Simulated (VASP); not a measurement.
Sc, 1 atom in the cell. It takes space group Pm-3m (No. 221, cubic). Conventional cell: a = 3.000 Å, b = 3.000 Å, c = 3.000 Å, α = 90.00°, β = 90.00°, γ = 90.00°. Sc (site symmetry m-3m) has 6 Sc at 3.00 Å within 4.0 Å. This isn't the form of Sc at room conditions, which is hcp.

| Quantity | Value |
| --- | --- |
| Program | VASP 6.6.1 |
| Task | relaxation of cell and atoms |
| Functional | PBEsol |
| Potentials or basis | VASP PAW PBE potentials, release 64 (Sc_sv) |
| Cutoff | 500 eV |
| k mesh | 10 × 10 × 10 |
| Occupations | fermi-dirac, width 0.1 eV |
| Spin | no spin polarisation |
| Dipole correction | no |
| Further INCAR settings | ALGO = Normal; EDIFF = 1e-07; IBRION = 2; EDIFFG = -0.01; NSW = 80; ISIF = 3 |

Potentials or basis: VASP PAW PBE potentials, release 64 (Sc_sv).

The run is started by

```console
$ cat potpaw_PBE.64/Sc_sv/POTCAR > POTCAR
$ mpirun -np 1 vasp_std > vasp.out
```

Hardware: 1 thread of Intel Xeon 8259CL (shared host).

Question: Estimate the wall time of this run.

Answer: It took 22 s on 1 thread of Intel Xeon 8259CL (shared host), peak memory 0.15 GiB. Counts: scf iterations 25, k points 56, ion steps 3.
